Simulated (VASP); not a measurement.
# W in VASP: single point with revPBE

Aim: the single point of W with revPBE.

All numbers are computed with VASP 6.6.1; they aren't measurements. Logs are shortened: lines on timing, memory, paths and dates and some standing lists are left out, and cuts for length are marked.

## (1) The cell of the first run

The cell holds a single atom in a box, 1 atom: a = 14.000 Å, b = 14.400 Å, c = 14.800 Å, α = 90.00°, β = 90.00°, γ = 90.00°.

## (2) Single point, revPBE, collinear spin

Input file INCAR:

```
SYSTEM = W
PREC     = Accurate       ! precision mode
ENCUT    = 400            ! plane-wave cutoff, eV
EDIFF    = 1E-6           ! SCF threshold, eV
ISMEAR   = -1             ! smearing method
SIGMA    = 0.01           ! smearing width, eV
LREAL    = .FALSE.        ! projectors in reciprocal space
LASPH    = .TRUE.         ! aspherical terms in the spheres
NELM     = 200            ! most SCF steps
ALGO     = Normal         ! electronic algorithm
ISIF     = 2              ! what is computed and relaxed
LWAVE    = .FALSE.        ! write WAVECAR
LCHARG   = .TRUE.         ! write CHGCAR
ISPIN    = 2              ! spin polarisation
MAGMOM   = 6              ! initial moments
LORBIT   = 11             ! projections on sites
LMAXMIX  = 4              ! l up to which the mixer works
GGA      = RE             ! functional
LELF     = .TRUE.         ! ELF
LVHAR    = .TRUE.       
ISYM     = 0            
NBANDS   = 17             ! bands
GGA_COMPAT= .FALSE.
```

Input file KPOINTS:

```
regular mesh
0
G
  1 1 1
  0 0 0
```

Input file POSCAR:

```
W
1.0
   14.0000000000      0.0000000000      0.0000000000
    0.0000000000     14.4000000000      0.0000000000
    0.0000000000      0.0000000000     14.8000000000
W
1
Direct
    0.5000000000      0.5000000000      0.5000000000
```

Potentials or basis: VASP PAW PBE potentials, release 64 (W_sv).

Started as:

```sh
$ cat potpaw_PBE.64/W_sv/POTCAR > POTCAR
$ mpirun -np 1 vasp_gam > vasp.out
```

OUTCAR:

```text
SYSTEM = W
   PREC = Accurate
   ENCUT = 400
   EDIFF = 1E-6
   ISMEAR = -1
   LREAL = .FALSE.
   LASPH = .TRUE.
   NELM = 200
   ISIF = 2
   ISPIN = 2
   LORBIT = 11
   GGA = RE
   ISYM = 0

 ion  position               nearest neighbor table
   1  0.500  0.500  0.500-

IMPORTANT INFORMATION: All symmetrisations will be switched off!
NOSYMM: (Re-)initialisation of all symmetry stuff for point group C_1.

----------------------------------------------------------------------------------------

                                     Primitive cell

  volume of cell :    2983.6800

  direct lattice vectors                    reciprocal lattice vectors
    14.000000000  0.000000000  0.000000000     0.071428571  0.000000000  0.000000000
     0.000000000 14.400000000  0.000000000     0.000000000  0.069444444  0.000000000
     0.000000000  0.000000000 14.800000000     0.000000000  0.000000000  0.067567568

  length of vectors
    14.000000000 14.400000000 14.800000000     0.071428571  0.069444444  0.067567568

  position of ions in fractional coordinates (direct lattice)
     0.500000000  0.500000000  0.500000000

  ion indices of the primitive-cell ions
   primitive index   ion index
                 1           1

----------------------------------------------------------------------------------------

 KPOINTS: regular mesh

Automatic generation of k-mesh.
 Grid dimensions read from file:
 generate k-points for:    1    1    1

 Generating k-lattice:

  Cartesian coordinates                     Fractional coordinates (reciprocal lattice)
     0.071428571  0.000000000  0.000000000     1.000000000  0.000000000  0.000000000
     0.000000000  0.069444444  0.000000000     0.000000000  1.000000000  0.000000000
     0.000000000  0.000000000  0.067567568     0.000000000  0.000000000  1.000000000

  Length of vectors
     0.071428571  0.069444444  0.067567568

  Shift w.r.t. Gamma in fractional coordinates (k-lattice)
     0.000000000  0.000000000  0.000000000

 Subroutine IBZKPT returns following result:
 ===========================================

 Found      1 irreducible k-points:

 Following reciprocal coordinates:
            Coordinates               Weight
  0.000000  0.000000  0.000000      1.000000
   k-points           NKPTS =      1   k-points in BZ     NKDIM =      1   number of bands    NBANDS=     17
   number of dos      NEDOS =    301   number of ions     NIONS =      1
   total plane-waves  NPLWV = 903168
   dimension x,y,z NGX =    96 NGY =   96 NGZ =   98
   dimension x,y,z NGXF=   192 NGYF=  192 NGZF=  196
   ions per type =               1
   NGX,Y,Z   is equivalent  to a cutoff of  11.40, 11.08, 11.01 a.u.
   NGXF,Y,Z  is equivalent  to a cutoff of  22.80, 22.17, 22.02 a.u.
 SYSTEM =  W
   PREC   = accura    normal or accurate (medium, high low for compatibility)
   ISTART =      0    job   : 0-new  1-cont  2-samecut
   ICHARG =      2    charge: 1-file 2-atom 10-const
   ISPIN  =      2    spin polarized calculation?
   LNONCOLLINEAR =      F non collinear calculations
   LSORBIT =      F    spin-orbit coupling
   LASPH  =      T    aspherical Exc in radial PAW
   ENCUT  =  400.0 eV  29.40 Ry    5.42 a.u.  22.83 23.48 24.14*2*pi/ulx,y,z
   NELM   =    200;   NELMIN=  2; NELMDL= -5     # of ELM steps
   EDIFF  = 0.1E-05   stopping-criterion for ELM
   LREAL  =      F    real-space projection
   EDIFFG = 0.1E-04   stopping-criterion for IOM
   NSW    =      0    number of steps for IOM
   IBRION =     -1    ionic relax: 0-MD 1-quasi-New 2-CG
   NFREE  =      0    steps in history (QN), initial steepest desc. (CG)
   ISIF   =      2    stress and relaxation
   ISYM   =      0    0-nonsym 1-usesym 2-fastsym
   POTIM  = 0.5000    time-step for ionic-motion
   TEBEG  =    0.0;   TEEND  =   0.0 temperature during run
   PSTRESS=    0.0 pullay stress
   NELECT =      14.0000    total number of electrons
   NUPDOWN=      -1.0000    fix difference up-down
   EMIN   =  10.00;   EMAX   =-10.00  energy-range for DOS
   EFERMI =   0.00;   METHOD = LEGACY
   ISMEAR =    -1;   SIGMA  =   0.01  broadening in eV -4-tet -1-fermi 0-gaus
   EFERMI_NEDOS =   21; number of points for ismear=-14 and -15
   IALGO  =     38    algorithm
   IMIX   =      4    mixing-type and parameters
     AMIX     =   0.40;   BMIX     =  1.00
     AMIX_MAG =   1.60;   BMIX_MAG =  1.00
  volume/ion in A,a.u.               =    2983.68     20134.87
  Fermi-wavevector in a.u.,A,eV,Ry     =   0.274073  0.517923  1.022018  0.075116
  Thomas-Fermi vector in A             =   1.116316
   LORBIT       =     11    0 simple, 1 ext, 2 COOP (PROOUT), +10 PAW based schemes
   GGA     = RE    functional components
   LHFCALC =     F    Hartree Fock is set to
   AEXX    =    0.0000 exact exchange contribution
   IVDW    =     0    specifies the selected vdW correction
   LEPSILON=     F    determine dielectric tensor
   LRPA    =     F    only Hartree local field effects (RPA)
 spin polarized calculation
  energy-cutoff  :      400.00
  volume of cell :     2983.68
 maximum number of plane-waves:     27122
 NGX is ok and might be reduce to    90

 number of electron      13.9999997 magnetization       5.9999999

 Free energy of the ion-electron system (eV)
  ---------------------------------------------------
  ext. energy  EPLUGINS =         0.00000000
  ---------------------------------------------------
  free energy    TOTEN  =        -4.75844392 eV

  energy without entropy =       -4.75844392  energy(sigma->0) =       -4.75844392

 E-fermi :  -3.5891     XC(G=0):  -0.3137

 val. band max:       -3.9658570715   @ k =   0.0000   0.0000   0.0000
 cond. band min:      -2.5499035000   @ k =   0.0000   0.0000   0.0000
 fundamental gap:      1.4159535715
 Fermi energy:        -3.5891101326

 spin component 1

 k-point     1 :       0.0000    0.0000    0.0000
  band No.  band energies     occupation
      1     -76.9713      1.00000
      2     -41.5690      1.00000
      3     -41.5690      1.00000
      4     -41.5690      1.00000
      5      -5.6566      1.00000
      6      -3.9659      1.00000
      7      -3.9659      1.00000
      8      -3.9659      1.00000
      9      -3.9659      1.00000
     10      -3.9659      1.00000
     11      -1.2888      0.00000
     12      -1.2877      0.00000
     13      -1.2863      0.00000
     14      -0.2456      0.00000
     15       0.4867      0.00000
     16       0.5065      0.00000
     17       0.6038      0.00000
 Fermi energy:        -3.5891101326

 spin component 2

 k-point     1 :       0.0000    0.0000    0.0000
  band No.  band energies     occupation
      1     -75.2613      1.00000
      2     -39.1818      1.00000
      3     -39.1818      1.00000
      4     -39.1818      1.00000
      5      -2.5499      0.00000
      6      -0.6343      0.00000
      7      -0.6339      0.00000
      8      -0.6339      0.00000
      9      -0.6339      0.00000
     10      -0.6337      0.00000
     11       0.1416      0.00000
     12       0.6464      0.00000
     13       0.6791      0.00000
     14       0.7150      0.00000
     15       0.7937      0.00000
     16       0.8427      0.00000
     17       1.0188      0.00000

------------------------ aborting loop because EDIFF is reached ----------------------------------------

  FORCE on cell =-STRESS in cart. coord.  units (eV):
  Direction    XX          YY          ZZ          XY          YZ          ZX
  --------------------------------------------------------------------------------------
  -------------------------------------------------------------------------------------
  Total       -0.0103387     -0.0105107     -0.0097455     -0.0000003      0.0000009     -0.0000003
  in kB       -0.0055517     -0.0056440     -0.0052331     -0.0000002      0.0000005     -0.0000001
  external PRESSURE =      -0.0054763 kB  Pullay stress =       0.0000000 kB

 VOLUME and BASIS-vectors are now :
 -----------------------------------------------------------------------------
  energy-cutoff  :      400.00
  volume of cell :     2983.68
      direct lattice vectors                 reciprocal lattice vectors
    14.000000000  0.000000000  0.000000000     0.071428571  0.000000000  0.000000000
     0.000000000 14.400000000  0.000000000     0.000000000  0.069444444  0.000000000
     0.000000000  0.000000000 14.800000000     0.000000000  0.000000000  0.067567568

 POSITION                                       TOTAL-FORCE (eV/Angst)
 -----------------------------------------------------------------------------------
      7.00000      7.20000      7.40000         0.000002      0.000001      0.000001
 -----------------------------------------------------------------------------------
    total drift:                                0.000002      0.000001      0.000001

  FREE ENERGIE OF THE ION-ELECTRON SYSTEM (eV)
  ---------------------------------------------------
  free  energy   TOTEN  =        -4.7584439187 eV

  energy  without entropy=       -4.7584439187  energy(sigma->0) =       -4.75844392

 total charge

# of ion       s       p       d       tot
------------------------------------------
    1        2.307   5.928   3.623  11.858

 magnetization (x)

# of ion       s       p       d       tot
------------------------------------------
    1        0.312   0.005   3.623   3.939
```

Wall time 10 min (1 thread of Intel Xeon (Emerald Rapids), shared host); peak memory 2 GiB.

What came out:

| Property | Result |
| --- | --- |
| Free energy | -4.7584 eV |
| Pressure | 0.0 GPa |
| Band gap on the k mesh | 1.42 eV |
| Net moment | 6.00 μB per cell |
| Site moments | W +3.94 μB |
| Valence electrons inside the program's atomic spheres | W 11.86 |

Levels at points of the mesh, in eV from the valence-band top:
Spin up:
```csv
k point,band 7,band 8,band 9,band 10,band 11,band 12,band 13,band 14
"(0.00, 0.00, 0.00)",0.00,0.00,0.00,0.00,2.68,2.68,2.68,3.72
```
Spin down:
```
           k point  band 2  band 3  band 4  band 5  band 6  band 7  band 8
(0.00, 0.00, 0.00)  -35.22  -35.22  -35.22    1.42    3.33    3.33    3.33
```

Caveat: the PAW data sets were made with another functional, which shifts forces and pressure a little; spin-orbit coupling is left out, which moves the levels of the heavy elements.
